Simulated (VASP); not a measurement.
# Ba2YTlO6 (Fm-3m) in VASP: single point with PBE

Aim: the single point of Ba2YTlO6 with PBE.

Program: VASP 6.6.1. These are calculated values, not measurements. Logs are shortened: lines on timing, memory, paths and dates and some standing lists are left out, and cuts for length are marked.

### Step 1. The cell of the first run

Symmetry: Fm-3m, No. 225, cubic system. The conventional cell has a = 8.437 Å, b = 8.437 Å, c = 8.437 Å, α = 90.00°, β = 90.00°, γ = 90.00°. Ba (site symmetry -43m) has 12 O at 2.98 Å and 4 Tl at 3.65 Å and 4 Y at 3.65 Å within 3.9 Å. Within 2.7 Å of Tl (site symmetry m-3m) lie 6 O at 2.08 Å. Within 2.8 Å of Y (site symmetry m-3m) lie 6 O at 2.14 Å. Within 2.7 Å of O (site symmetry 4mm) lie 1 Tl at 2.08 Å and 1 Y at 2.14 Å.

### Step 2. Single point, PBE

Contents of INCAR:

```
PREC = Accurate
ENCUT = 600
EDIFF = 1E-6
ISMEAR = -1
SIGMA = 0.1
LREAL = False
LASPH = True
NELM = 120
ALGO = Normal
ISIF = 2
LWAVE = False
LCHARG = False
GGA = PE
NBANDS = 51
NELECT = 79.0
GGA_COMPAT = False
```

Contents of KPOINTS:

```
Automatic mesh
0
Gamma
  7 7 7
```

Contents of POSCAR:

```
Ba2YTlO6
1.0
    0.0000000000      4.2184540000      4.2184540000
    4.2184540000      0.0000000000      4.2184540000
    4.2184540000      4.2184540000      0.0000000000
Ba Tl Y O
2 1 1 6
Direct
    0.2500000000      0.2500000000      0.2500000000
    0.7500000000      0.7500000000      0.7500000000
    0.0000000000      0.0000000000      0.0000000000
    0.5000000000      0.5000000000      0.5000000000
    0.7540000000      0.2460000000      0.2460000000
    0.2460000000      0.7540000000      0.2460000000
    0.2460000000      0.7540000000      0.7540000000
    0.7540000000      0.2460000000      0.7540000000
    0.2460000000      0.2460000000      0.7540000000
    0.7540000000      0.7540000000      0.2460000000
```

Potentials or basis: VASP PAW PBE potentials, release 64 (Ba_sv, Tl_d, Y_sv, O).

Run with:

```bash
> cat potpaw_PBE.64/Ba_sv/POTCAR potpaw_PBE.64/Tl_d/POTCAR potpaw_PBE.64/Y_sv/POTCAR potpaw_PBE.64/O/POTCAR > POTCAR
> mpirun -np 1 vasp_std > vasp.out
```

OUTCAR:

```text
PREC = Accurate
   ENCUT = 600
   EDIFF = 1E-6
   ISMEAR = -1
   LREAL = False
   LASPH = True
   NELM = 120
   ISIF = 2
   GGA = PE
   NELECT = 79.0

 ion  position               nearest neighbor table
   1  0.250  0.250  0.250-   5 2.98   8 2.98  10 2.98   6 2.98   7 2.98  10 2.98   7 2.98   8 2.98
                             9 2.98   5 2.98   6 2.98   9 2.98   3 3.65   3 3.65   3 3.65   4 3.65
   2  0.750  0.750  0.750-   7 2.98   8 2.98  10 2.98   5 2.98   6 2.98  10 2.98   5 2.98   8 2.98
                             9 2.98   6 2.98   7 2.98   9 2.98   4 3.65   4 3.65   3 3.65   4 3.65
   3  0.000  0.000  0.000-   5 2.08   6 2.08   7 2.08   8 2.08   9 2.08  10 2.08   2 3.65   2 3.65
                             2 3.65   1 3.65   1 3.65   1 3.65   2 3.65   1 3.65   4 4.22   4 4.22
   4  0.500  0.500  0.500-   5 2.14   6 2.14   7 2.14   8 2.14   9 2.14  10 2.14   1 3.65   1 3.65
                             1 3.65   2 3.65   2 3.65   2 3.65   2 3.65   1 3.65   3 4.22   3 4.22
   5  0.754  0.246  0.246-   3 2.08   4 2.14   1 2.98   2 2.98   2 2.98   1 2.98
   6  0.246  0.754  0.246-   3 2.08   4 2.14   1 2.98   2 2.98   2 2.98   1 2.98
   7  0.246  0.754  0.754-   3 2.08   4 2.14   2 2.98   2 2.98   1 2.98   1 2.98
   8  0.754  0.246  0.754-   3 2.08   4 2.14   2 2.98   2 2.98   1 2.98   1 2.98
   9  0.246  0.246  0.754-   3 2.08   4 2.14   1 2.98   2 2.98   2 2.98   1 2.98
  10  0.754  0.754  0.246-   3 2.08   4 2.14   2 2.98   2 2.98   1 2.98   1 2.98

  LATTYP: Found a face centered cubic cell.
 ALAT       =     8.4369080000

  Lattice vectors:

 A1 = (   0.0000000000,   4.2184540000,   4.2184540000)
 A2 = (   4.2184540000,   0.0000000000,   4.2184540000)
 A3 = (   4.2184540000,   4.2184540000,   0.0000000000)

Analysis of symmetry for initial positions (statically):
=====================================================================
 Subroutine PRICEL returns:
 Original cell was already a primitive cell.

 Routine SETGRP: Setting up the symmetry group for a
 face centered cubic supercell.

 Subroutine GETGRP returns: Found 48 space group operations
 (whereof 48 operations were pure point group operations)
 out of a pool of 48 trial point group operations.

The static configuration has the point symmetry O_h .

Analysis of symmetry for dynamics (positions and initial velocities):
=====================================================================
 Subroutine PRICEL returns:
 Original cell was already a primitive cell.

 Routine SETGRP: Setting up the symmetry group for a
 face centered cubic supercell.

 Subroutine GETGRP returns: Found 48 space group operations
 (whereof 48 operations were pure point group operations)
 out of a pool of 48 trial point group operations.

The dynamic configuration has the point symmetry O_h .

 Subroutine INISYM returns: Found 48 space group operations
 (whereof 48 operations are pure point group operations),
 and found     1 'primitive' translations

----------------------------------------------------------------------------------------

                                     Primitive cell

  volume of cell :     150.1378

  direct lattice vectors                    reciprocal lattice vectors
     0.000000000  4.218454000  4.218454000    -0.118526835  0.118526835  0.118526835
     4.218454000  0.000000000  4.218454000     0.118526835 -0.118526835  0.118526835
     4.218454000  4.218454000  0.000000000     0.118526835  0.118526835 -0.118526835

  length of vectors
     5.965794859  5.965794859  5.965794859     0.205294500  0.205294500  0.205294500

  position of ions in fractional coordinates (direct lattice)
     0.250000000  0.250000000  0.250000000
     0.750000000  0.750000000  0.750000000
     0.000000000  0.000000000  0.000000000
     0.500000000  0.500000000  0.500000000
     0.754000000  0.246000000  0.246000000
     0.246000000  0.754000000  0.246000000
     0.246000000  0.754000000  0.754000000
     0.754000000  0.246000000  0.754000000
     0.246000000  0.246000000  0.754000000
     0.754000000  0.754000000  0.246000000

  ion indices of the primitive-cell ions
   primitive index   ion index
                 1           1
                 2           2
                 3           3
                 4           4
                 5           5
                 6           6
                 7           7
                 8           8
                 9           9
                10          10

----------------------------------------------------------------------------------------

 KPOINTS: Automatic mesh

Automatic generation of k-mesh.
 Grid dimensions read from file:
 generate k-points for:    7    7    7

 Generating k-lattice:

  Cartesian coordinates                     Fractional coordinates (reciprocal lattice)
    -0.016932405  0.016932405  0.016932405     0.142857143  0.000000000  0.000000000
     0.016932405 -0.016932405  0.016932405     0.000000000  0.142857143  0.000000000
     0.016932405  0.016932405 -0.016932405     0.000000000  0.000000000  0.142857143

  Length of vectors
     0.029327786  0.029327786  0.029327786

  Shift w.r.t. Gamma in fractional coordinates (k-lattice)
     0.000000000  0.000000000  0.000000000

 Subroutine IBZKPT returns following result:
 ===========================================

 Found     20 irreducible k-points:

 Following reciprocal coordinates:
            Coordinates               Weight
  0.000000  0.000000  0.000000      1.000000
  0.142857  0.000000  0.000000      8.000000
  0.285714  0.000000  0.000000      8.000000
  0.428571  0.000000  0.000000      8.000000
  0.142857  0.142857  0.000000      6.000000
  0.285714  0.142857  0.000000     24.000000
[... 12 lines left out ...]
 -0.428571  0.428571  0.142857     24.000000
 -0.285714  0.428571  0.142857     24.000000
   k-points           NKPTS =     20   k-points in BZ     NKDIM =     20   number of bands    NBANDS=     51
   number of dos      NEDOS =    301   number of ions     NIONS =     10
   total plane-waves  NPLWV = 110592
   dimension x,y,z NGX =    48 NGY =   48 NGZ =   48
   dimension x,y,z NGXF=    96 NGYF=   96 NGZF=   96
   ions per type =               2   1   1   6
   NGX,Y,Z   is equivalent  to a cutoff of  13.38, 13.38, 13.38 a.u.
   NGXF,Y,Z  is equivalent  to a cutoff of  26.75, 26.75, 26.75 a.u.
 SYSTEM =  unknown system
   PREC   = accura    normal or accurate (medium, high low for compatibility)
   ISTART =      0    job   : 0-new  1-cont  2-samecut
   ICHARG =      2    charge: 1-file 2-atom 10-const
   ISPIN  =      1    spin polarized calculation?
   LNONCOLLINEAR =      F non collinear calculations
   LSORBIT =      F    spin-orbit coupling
   LASPH  =      T    aspherical Exc in radial PAW
   ENCUT  =  600.0 eV  44.10 Ry    6.64 a.u.  11.92 11.92 11.92*2*pi/ulx,y,z
   NELM   =    120;   NELMIN=  2; NELMDL= -5     # of ELM steps
   EDIFF  = 0.1E-05   stopping-criterion for ELM
   LREAL  =      F    real-space projection
   EDIFFG = 0.1E-04   stopping-criterion for IOM
   NSW    =      0    number of steps for IOM
   IBRION =     -1    ionic relax: 0-MD 1-quasi-New 2-CG
   NFREE  =      0    steps in history (QN), initial steepest desc. (CG)
   ISIF   =      2    stress and relaxation
   ISYM   =      2    0-nonsym 1-usesym 2-fastsym
   POTIM  = 0.5000    time-step for ionic-motion
   TEBEG  =    0.0;   TEEND  =   0.0 temperature during run
   PSTRESS=    0.0 pullay stress
   NELECT =      79.0000    total number of electrons
   NUPDOWN=      -1.0000    fix difference up-down
   EMIN   =  10.00;   EMAX   =-10.00  energy-range for DOS
   EFERMI =   0.00;   METHOD = LEGACY
   ISMEAR =    -1;   SIGMA  =   0.10  broadening in eV -4-tet -1-fermi 0-gaus
   EFERMI_NEDOS =   21; number of points for ismear=-14 and -15
   IALGO  =     38    algorithm
   IMIX   =      4    mixing-type and parameters
     AMIX     =   0.40;   BMIX     =  1.00
     AMIX_MAG =   1.60;   BMIX_MAG =  1.00
  volume/ion in A,a.u.               =      15.01       101.32
  Fermi-wavevector in a.u.,A,eV,Ry     =   1.321662  2.497580 23.766542  1.746792
  Thomas-Fermi vector in A             =   2.451400
   LORBIT       =      0    0 simple, 1 ext, 2 COOP (PROOUT), +10 PAW based schemes
   GGA     = PE    functional components
   LHFCALC =     F    Hartree Fock is set to
   AEXX    =    0.0000 exact exchange contribution
   IVDW    =     0    specifies the selected vdW correction
   LEPSILON=     F    determine dielectric tensor
   LRPA    =     F    only Hartree local field effects (RPA)
 non-spin polarized calculation
  energy-cutoff  :      600.00
  volume of cell :      150.14
 maximum number of plane-waves:      5029
   NGX = 23   NGY = 23   NGZ = 23

 number of electron      78.9999988 magnetization

 Free energy of the ion-electron system (eV)
  ---------------------------------------------------
  ext. energy  EPLUGINS =         0.00000000
  ---------------------------------------------------
  free energy    TOTEN  =       -64.22502406 eV

  energy without entropy =      -63.99099574  energy(sigma->0) =      -64.10800990

 E-fermi :   2.4008     XC(G=0): -10.6001

 val. band max:        2.3979314089   @ k =   0.1429   0.0000   0.0000
 cond. band min:       2.4084678298   @ k =   0.2857   0.2857   0.0000
 fundamental gap:      0.0105364209
 Fermi energy:         2.4008486888

 k-point     1 :       0.0000    0.0000    0.0000
  band No.  band energies     occupation
      1     -36.4825      2.00000
      2     -22.1284      2.00000
      3     -22.0022      2.00000
      4     -17.3576      2.00000
      5     -17.3576      2.00000
      6     -17.3576      2.00000
[... 43 lines left out ...]
     50       8.9006      0.00000
     51      10.6504      0.00000
[... 1024 lines left out ...]
     50      10.8203      0.00000
     51      10.8769      0.00000

------------------------ aborting loop because EDIFF is reached ----------------------------------------

  FORCE on cell =-STRESS in cart. coord.  units (eV):
  Direction    XX          YY          ZZ          XY          YZ          ZX
  --------------------------------------------------------------------------------------
  -------------------------------------------------------------------------------------
  Total        3.0658394      3.0658394      3.0658394      0.0000000      0.0000000     -0.0000000
  in kB       32.7167410     32.7167410     32.7167410      0.0000000      0.0000000     -0.0000000
  external PRESSURE =      32.7167410 kB  Pullay stress =       0.0000000 kB

 VOLUME and BASIS-vectors are now :
 -----------------------------------------------------------------------------
  energy-cutoff  :      600.00
  volume of cell :      150.14
      direct lattice vectors                 reciprocal lattice vectors
     0.000000000  4.218454000  4.218454000    -0.118526835  0.118526835  0.118526835
     4.218454000  0.000000000  4.218454000     0.118526835 -0.118526835  0.118526835
     4.218454000  4.218454000  0.000000000     0.118526835  0.118526835 -0.118526835

 POSITION                                       TOTAL-FORCE (eV/Angst)
 -----------------------------------------------------------------------------------
      2.10923      2.10923      2.10923         0.000000      0.000000     -0.000000
      6.32768      6.32768      6.32768         0.000000     -0.000000     -0.000000
      0.00000      0.00000      0.00000         0.000000     -0.000000     -0.000000
      4.21845      4.21845      4.21845         0.000000     -0.000000     -0.000000
      2.07548      4.21845      4.21845         0.207137     -0.000000     -0.000000
      4.21845      2.07548      4.21845         0.000000      0.207137     -0.000000
      6.36143      4.21845      4.21845        -0.207137     -0.000000     -0.000000
      4.21845      6.36143      4.21845         0.000000     -0.207137     -0.000000
      4.21845      4.21845      2.07548         0.000000     -0.000000      0.207137
      4.21845      4.21845      6.36143         0.000000     -0.000000     -0.207137
 -----------------------------------------------------------------------------------
    total drift:                                0.000000     -0.000000     -0.000000

  FREE ENERGIE OF THE ION-ELECTRON SYSTEM (eV)
  ---------------------------------------------------
  free  energy   TOTEN  =       -64.2250240562 eV

  energy  without entropy=      -63.9909957376  energy(sigma->0) =      -64.10800990
```

It took 4.3 min on 1 thread of Intel Xeon (Emerald Rapids), shared host; peak memory 0.46 GiB.

What came out:

- Free energy: -64.2250 eV
- Largest force: 0.207 eV/Å

Forces in eV/Å, atoms in the order of the input:
```
Ba   0.000  0.000  0.000
Ba   0.000  0.000  0.000
Tl   0.000  0.000  0.000
Y    0.000  0.000  0.000
O    0.207  0.000  0.000
O    0.000  0.207  0.000
O   -0.207  0.000  0.000
O    0.000 -0.207  0.000
O    0.000  0.000  0.207
O    0.000  0.000 -0.207
```

Levels at points of the mesh, in eV from the Fermi level:
| k point | band 38 | band 39 | band 40 | band 41 | band 42 | band 43 |
| --- | --- | --- | --- | --- | --- | --- |
| (0.00, 0.00, 0.00) | -0.41 | 0.05 | 0.05 | 0.05 | 5.05 | 5.44 |

Caveat: the cell carries a net charge on a neutralising background, which shifts energy and pressure; the cell is charged against a uniform background, so pressure and absolute levels hang on convention; spin-orbit coupling is left out, which moves the levels of the heavy elements; an odd number of electrons without spin polarisation forces a metal; a magnetic or distorted state may lie lower.
